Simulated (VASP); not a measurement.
# CmGe (Cmcm) in VASP: single point with PBE+U

Aim: the single point of CmGe with PBE+U.

Program: VASP 6.6.1. These are calculated values, not measurements. Logs are shortened: lines on timing, memory, paths and dates and some standing lists are left out, and cuts for length are marked.

## 1. The cell of the first run

It takes space group Cmcm (No. 63, orthorhombic). The conventional cell has a = 4.318 Å, b = 11.036 Å, c = 4.121 Å, α = 90.00°, β = 90.00°, γ = 90.00°. Cm (site symmetry m2m) has 7 Ge at 3.06 to 3.25 Å and 10 Cm at 3.74 to 4.32 Å within 4.4 Å. Within 3.6 Å of Ge (site symmetry m2m) lie 2 Ge at 2.70 Å and 7 Cm at 3.06 to 3.25 Å.

## 2. Single point, PBE+U, collinear spin (24.55 Å³/atom)

INCAR reads:

```
SYSTEM = CmGe
ALGO = Normal
EDIFF = 1E-6
ENCUT = 500
GGA = PE
GGA_COMPAT = .FALSE.
ISIF = 2
ISMEAR = 0
ISPIN = 2
LASPH = .TRUE.
LCHARG = .FALSE.
LDAU = .TRUE.
LDAUJ = 0 0
LDAUL = 3 -1
LDAUPRINT = 1
LDAUTYPE = 2
LDAUU = 4 0
LMAXMIX = 6
LORBIT = 11
LREAL = .FALSE.
LWAVE = .FALSE.
MAGMOM = 7.73 7.73 -0.05 -0.05
NBANDS = 44
NELM = 200
PREC = Accurate
SIGMA = 0.05
```

KPOINTS reads:

```
k-points
0
G
  6 6 4
  0 0 0
```

POSCAR reads:

```
CmGe
1.0
    2.1588579438     -5.5180984687      0.0000000000
    2.1588579438      5.5180984687      0.0000000000
    0.0000000000      0.0000000000      4.1212408501
Cm Ge
2 2
Direct
    0.8586092584      0.1413907416      0.2500000000
    0.1413907416      0.8586092584      0.7500000000
    0.5789531456      0.4210468544      0.2500000000
    0.4210468544      0.5789531456      0.7500000000
```

Potentials or basis: VASP PAW PBE potentials, release 64 (Cm, Ge_d).

On the command line:

```console
$ cat potpaw_PBE.64/Cm/POTCAR potpaw_PBE.64/Ge_d/POTCAR > POTCAR
$ mpirun -np 1 vasp_std > vasp.out
```

OUTCAR:

```text
SYSTEM = CmGe
   EDIFF = 1E-6
   ENCUT = 500
   GGA = PE
   ISIF = 2
   ISMEAR = 0
   ISPIN = 2
   LASPH = .TRUE.
   LORBIT = 11
   LREAL = .FALSE.
   NELM = 200
   PREC = Accurate

 ion  position               nearest neighbor table
   1  0.859  0.141  0.250-   4 3.06   4 3.06   4 3.06   4 3.06   3 3.09
   2  0.141  0.859  0.750-   3 3.06   3 3.06   3 3.06   3 3.06   4 3.09
   3  0.579  0.421  0.250-   4 2.70   4 2.70   2 3.06   2 3.06   2 3.06   2 3.06   1 3.09
   4  0.421  0.579  0.750-   3 2.70   3 2.70   1 3.06   1 3.06   1 3.06   1 3.06   2 3.09

  LATTYP: Found a base centered orthorhombic cell.
 ALAT       =     4.3177158876
 B/A-ratio  =     2.5560266643
 C/A-ratio  =     0.9544956077

  Lattice vectors:

 A1 = (   2.1588579438,  -5.5180984687,   0.0000000000)
 A2 = (   2.1588579438,   5.5180984687,   0.0000000000)
 A3 = (   0.0000000000,   0.0000000000,   4.1212408501)

Analysis of symmetry for initial positions (statically):
=====================================================================
 Subroutine PRICEL returns:
 Original cell was already a primitive cell.

 Routine SETGRP: Setting up the symmetry group for a
 base centered orthorhombic supercell.

 Subroutine GETGRP returns: Found  8 space group operations
 (whereof  4 operations were pure point group operations)
 out of a pool of  8 trial point group operations.

The static configuration has the point symmetry C_2h.
 The point group associated with its full space group is D_2h.

Analysis of symmetry for dynamics (positions and initial velocities):
=====================================================================
 Subroutine PRICEL returns:
 Original cell was already a primitive cell.

 Routine SETGRP: Setting up the symmetry group for a
 base centered orthorhombic supercell.

 Subroutine GETGRP returns: Found  8 space group operations
 (whereof  4 operations were pure point group operations)
 out of a pool of  8 trial point group operations.

The dynamic configuration has the point symmetry C_2h.
 The point group associated with its full space group is D_2h.

Analysis of structural, dynamic, and magnetic symmetry:
=====================================================================
 Subroutine PRICEL returns:
 Original cell was already a primitive cell.

 Routine SETGRP: Setting up the symmetry group for a
 base centered orthorhombic supercell.

 Subroutine GETGRP returns: Found  8 space group operations
 (whereof  4 operations were pure point group operations)
 out of a pool of  8 trial point group operations.

The overall configuration has the point symmetry C_2h.
 The point group associated with its full space group is D_2h.

 Subroutine INISYM returns: Found  8 space group operations
 (whereof  4 operations are pure point group operations),
 and found     1 'primitive' translations

----------------------------------------------------------------------------------------

[... 179 lines left out ...]

atom =   2  type =  1  l = 3

 onsite density matrix

spin component  1

  0.9877 -0.0000 -0.0002  0.0000 -0.0000 -0.0000 -0.0000
 -0.0000  0.9875 -0.0000  0.0000 -0.0000 -0.0000  0.0000
 -0.0002 -0.0000  0.9895  0.0000  0.0000 -0.0000  0.0000
  0.0000  0.0000  0.0000  0.9874  0.0000  0.0001  0.0000
 -0.0000 -0.0000  0.0000  0.0000  0.9889  0.0000  0.0002
 -0.0000 -0.0000 -0.0000  0.0001  0.0000  0.9871  0.0000
 -0.0000  0.0000  0.0000  0.0000  0.0002  0.0000  0.9887

spin component  2

  0.0051  0.0000  0.0019 -0.0000  0.0000 -0.0000  0.0000
  0.0000  0.0062  0.0000 -0.0000  0.0000 -0.0000  0.0000
  0.0019  0.0000  0.0057  0.0000  0.0000 -0.0000 -0.0000
 -0.0000 -0.0000  0.0000  0.0033  0.0000 -0.0014 -0.0000
  0.0000  0.0000  0.0000  0.0000  0.0118 -0.0000  0.0040
 -0.0000 -0.0000 -0.0000 -0.0014 -0.0000  0.0069 -0.0000
  0.0000  0.0000 -0.0000 -0.0000  0.0040 -0.0000  0.0078

 occupancies and eigenvectors

  o =  0.0028  v =  0.0000  0.0000  0.0000  0.0000  0.0000  0.0000  0.0000  0.0000 -0.0000 -0.0000  0.9462 -0.0000  0.3235 -0.0000      0.0000  0.0000  0.0000  0.0000  0.0000  0.0000  0.0000  0.0000  0.0000  0.0000  0.0000  0.0000  0.0000  0.0000
  o =  0.0035  v =  0.0000  0.0000  0.0000  0.0000  0.0000  0.0000  0.0000  0.7593  0.0000 -0.6508 -0.0000  0.0000 -0.0000 -0.0000      0.0000  0.0000  0.0000  0.0000  0.0000  0.0000  0.0000  0.0000  0.0000  0.0000  0.0000  0.0000  0.0000  0.0000
  o =  0.0053  v =  0.0000  0.0000  0.0000  0.0000  0.0000  0.0000  0.0000  0.0000 -0.0000 -0.0000 -0.0000 -0.5289  0.0000  0.8487      0.0000  0.0000  0.0000  0.0000  0.0000  0.0000  0.0000  0.0000  0.0000  0.0000  0.0000  0.0000  0.0000  0.0000
  o =  0.0062  v =  0.0000  0.0000  0.0000  0.0000  0.0000  0.0000  0.0000  0.0000 -1.0000 -0.0000 -0.0000  0.0000  0.0000 -0.0000      0.0000  0.0000  0.0000  0.0000  0.0000  0.0000  0.0000  0.0000  0.0000  0.0000  0.0000  0.0000  0.0000  0.0000
  o =  0.0073  v =  0.0000  0.0000  0.0000  0.0000  0.0000  0.0000  0.0000 -0.6508 -0.0000 -0.7593  0.0000  0.0000 -0.0000 -0.0000      0.0000  0.0000  0.0000  0.0000  0.0000  0.0000  0.0000  0.0000  0.0000  0.0000  0.0000  0.0000  0.0000  0.0000
  o =  0.0074  v =  0.0000  0.0000  0.0000  0.0000  0.0000  0.0000  0.0000  0.0000 -0.0000  0.0000  0.3235 -0.0000 -0.9462  0.0000      0.0000  0.0000  0.0000  0.0000  0.0000  0.0000  0.0000  0.0000  0.0000  0.0000  0.0000  0.0000  0.0000  0.0000
  o =  0.0143  v =  0.0000  0.0000  0.0000  0.0000  0.0000  0.0000  0.0000  0.0000 -0.0000  0.0000 -0.0000  0.8487  0.0000  0.5289      0.0000  0.0000  0.0000  0.0000  0.0000  0.0000  0.0000  0.0000  0.0000  0.0000  0.0000  0.0000  0.0000  0.0000
  o =  0.9871  v =  0.0000 -0.0000  0.0000  0.3449  0.0000 -0.9386 -0.0000  0.0000  0.0000  0.0000  0.0000  0.0000  0.0000  0.0000      0.0000  0.0000  0.0000  0.0000  0.0000  0.0000  0.0000  0.0000  0.0000  0.0000  0.0000  0.0000  0.0000  0.0000
  o =  0.9874  v =  0.0000  0.0000 -0.0000 -0.9386  0.0000 -0.3449  0.0000  0.0000  0.0000  0.0000  0.0000  0.0000  0.0000  0.0000      0.0000  0.0000  0.0000  0.0000  0.0000  0.0000  0.0000  0.0000  0.0000  0.0000  0.0000  0.0000  0.0000  0.0000
  o =  0.9875  v =  0.0000  1.0000  0.0000  0.0000 -0.0000  0.0000  0.0000  0.0000  0.0000  0.0000  0.0000  0.0000  0.0000  0.0000      0.0000  0.0000  0.0000  0.0000  0.0000  0.0000  0.0000  0.0000  0.0000  0.0000  0.0000  0.0000  0.0000  0.0000
  o =  0.9877  v = -0.9918  0.0000 -0.1280  0.0000 -0.0000 -0.0000 -0.0000  0.0000  0.0000  0.0000  0.0000  0.0000  0.0000  0.0000      0.0000  0.0000  0.0000  0.0000  0.0000  0.0000  0.0000  0.0000  0.0000  0.0000  0.0000  0.0000  0.0000  0.0000
  o =  0.9886  v =  0.0000  0.0000  0.0000 -0.0000  0.5512  0.0000 -0.8343  0.0000  0.0000  0.0000  0.0000  0.0000  0.0000  0.0000      0.0000  0.0000  0.0000  0.0000  0.0000  0.0000  0.0000  0.0000  0.0000  0.0000  0.0000  0.0000  0.0000  0.0000
  o =  0.9890  v =  0.0000  0.0000 -0.0000  0.0000  0.8343  0.0000  0.5512  0.0000  0.0000  0.0000  0.0000  0.0000  0.0000  0.0000      0.0000  0.0000  0.0000  0.0000  0.0000  0.0000  0.0000  0.0000  0.0000  0.0000  0.0000  0.0000  0.0000  0.0000
  o =  0.9895  v =  0.1280  0.0000 -0.9918  0.0000 -0.0000 -0.0000 -0.0000  0.0000  0.0000  0.0000  0.0000  0.0000  0.0000  0.0000      0.0000  0.0000  0.0000  0.0000  0.0000  0.0000  0.0000  0.0000  0.0000  0.0000  0.0000  0.0000  0.0000  0.0000

 number of electron      64.0000022 magnetization      15.1433952

 Free energy of the ion-electron system (eV)
  ---------------------------------------------------
  ext. energy  EPLUGINS =         0.00000000
  ---------------------------------------------------
  free energy    TOTEN  =       -46.33480638 eV

  energy without entropy =      -46.33125802  energy(sigma->0) =      -46.33303220

 E-fermi :   8.5278     XC(G=0): -11.0313

 val. band max:        8.5187225140   @ k =  -0.3333   0.3333   0.2500
 cond. band min:       8.5350893140   @ k =  -0.3333   0.3333   0.0000
 fundamental gap:      0.0163668001
 Fermi energy:         8.5277677572

 spin component 1

 k-point     1 :       0.0000    0.0000    0.0000
  band No.  band energies     occupation
      1     -43.7479      1.00000
      2     -43.7260      1.00000
      3     -15.7501      1.00000
      4     -15.7096      1.00000
      5     -15.6495      1.00000
      6     -15.6435      1.00000
[... 2249 lines left out ...]
     43      12.5156      0.00000
     44      12.5318      0.00000

 [... further k-points ...]

------------------------ aborting loop because EDIFF is reached ----------------------------------------

  FORCE on cell =-STRESS in cart. coord.  units (eV):
  Direction    XX          YY          ZZ          XY          YZ          ZX
  --------------------------------------------------------------------------------------
  -------------------------------------------------------------------------------------
  Total       -0.1214721     -0.1873214     -0.1388819      0.0000000      0.0000000      0.0000000
  in kB       -1.9820550     -3.0565145     -2.2661298      0.0000000      0.0000000      0.0000000
  external PRESSURE =      -2.4348998 kB  Pullay stress =       0.0000000 kB

 VOLUME and BASIS-vectors are now :
 -----------------------------------------------------------------------------
  energy-cutoff  :      500.00
  volume of cell :       98.19
      direct lattice vectors                 reciprocal lattice vectors
     2.158857944 -5.518098469  0.000000000     0.231603937 -0.090610924  0.000000000
     2.158857944  5.518098469  0.000000000     0.231603937  0.090610924  0.000000000
     0.000000000  0.000000000  4.121240850     0.000000000  0.000000000  0.242645367

 POSITION                                       TOTAL-FORCE (eV/Angst)
 -----------------------------------------------------------------------------------
      2.15886     -3.95768      1.03031         0.000000      0.005435     -0.000000
      2.15886      3.95768      3.09093         0.000000     -0.005435     -0.000000
      2.15886     -0.87134      1.03031         0.000000      0.022485      0.000000
      2.15886      0.87134      3.09093         0.000000     -0.022485     -0.000000
 -----------------------------------------------------------------------------------
    total drift:                                0.000000      0.000000     -0.000000

  FREE ENERGIE OF THE ION-ELECTRON SYSTEM (eV)
  ---------------------------------------------------
  free  energy   TOTEN  =       -46.3348063784 eV

  energy  without entropy=      -46.3312580214  energy(sigma->0) =      -46.33303220

 total charge

# of ion       s       p       d       f       tot
--------------------------------------------------
    1        2.168   6.233   0.807   6.947  16.154
    2        2.168   6.233   0.807   6.947  16.154
    3        1.145   1.224  10.005   0.000  12.374
    4        1.145   1.224  10.005   0.000  12.374
--------------------------------------------------
tot          6.625  14.913  21.624  13.894  57.055

 magnetization (x)

# of ion       s       p       d       f       tot
--------------------------------------------------
    1        0.028  -0.076   0.292   6.855   7.099
    2        0.028  -0.076   0.292   6.855   7.099
    3       -0.016  -0.041   0.014   0.000  -0.043
    4       -0.016  -0.041   0.014   0.000  -0.043
--------------------------------------------------
tot          0.025  -0.235   0.612  13.710  14.111
```

Run time: 5.7 min. Hardware: 1 thread of Intel Xeon 6975P-C (Granite Rapids), shared host; peak memory 0.48 GiB.

Results:

```yaml
Free_energy: -46.3348 eV
Pressure: -0.2 GPa
Largest_force: 0.022 eV/Å
Net_moment: 15.14 μB per cell
Site_moments: Cm +7.10; Ge -0.04 μB
Valence_electrons_inside_the_program's_atomic_spheres: Cm 16.15; Ge 12.37
```

Forces in eV/Å, atoms in the order of the input:
```
Cm   0.000  0.005  0.000
Cm   0.000 -0.005  0.000
Ge   0.000  0.022  0.000
Ge   0.000 -0.022  0.000
```

Stress tensor (GPa, compression positive):
```
-0.20  0.00  0.00
 0.00 -0.31  0.00
 0.00  0.00 -0.23
```

Levels at points of the mesh, in eV from the Fermi level:
Spin up:
| k point | band 36 | band 37 | band 38 | band 39 | band 40 | band 41 | band 42 | band 43 | band 44 |
| --- | --- | --- | --- | --- | --- | --- | --- | --- | --- |
| (0.00, 0.00, 0.00) | -1.73 | -1.61 | -1.37 | 0.15 | 0.71 | 0.96 | 2.05 | 2.18 | 2.72 |
| (0.50, 0.00, 0.00) | -3.35 | -2.51 | -1.91 | -0.44 | 0.66 | 1.14 | 1.91 | 2.08 | 2.85 |
| (0.50, 0.50, 0.00) | -1.68 | -1.46 | -1.45 | -1.39 | 1.38 | 1.45 | 1.56 | 1.81 | 2.30 |
| (0.00, 0.00, 0.50) | -3.14 | -2.15 | -2.15 | -1.35 | -1.35 | 2.35 | 2.35 | 3.79 | 3.86 |
| (0.50, 0.00, 0.50) | -3.08 | -2.11 | -2.11 | -0.80 | -0.80 | 2.70 | 2.70 | 3.18 | 3.18 |
| (0.50, 0.50, 0.50) | -4.24 | -1.47 | -1.47 | -0.41 | -0.41 | 1.53 | 1.53 | 2.00 | 2.00 |
Spin down:
```tsv
k point	band 21	band 22	band 23	band 24	band 25	band 26	band 27	band 28
(0.00, 0.00, 0.00)	-2.35	-1.61	-1.46	-0.74	0.80	1.05	1.62	1.84
(0.50, 0.00, 0.00)	-4.13	-2.68	-2.35	-1.70	0.43	1.17	1.65	2.05
(0.50, 0.50, 0.00)	-2.07	-1.73	-1.30	-1.07	-0.42	0.92	1.78	1.98
(0.00, 0.00, 0.50)	-2.94	-2.94	-1.67	-1.67	-0.40	-0.40	2.19	2.19
(0.50, 0.00, 0.50)	-2.76	-2.76	-1.66	-1.66	0.47	0.47	2.21	2.21
(0.50, 0.50, 0.50)	-3.94	-3.94	-1.28	-1.28	0.32	0.32	1.79	1.79
```

Eigenvalues of the final occupation matrices:
| site | spin | trace | eigenvalues |
| --- | --- | --- | --- |
| site 1 f | 1 | 6.92 | 0.99 0.99 0.99 0.99 0.99 0.99 0.99 |
| site 1 f | 2 | 0.05 | 0.00 0.00 0.01 0.01 0.01 0.01 0.01 |
| site 2 f | 1 | 6.92 | 0.99 0.99 0.99 0.99 0.99 0.99 0.99 |
| site 2 f | 2 | 0.05 | 0.00 0.00 0.01 0.01 0.01 0.01 0.01 |

Caveat: the k points lie up to 0.38 Å⁻¹ apart; the magnetic or orbital state may not be the lowest; spin-orbit coupling is left out, which moves the levels of the heavy elements; the U is typed as a test and isn't derived for this compound.
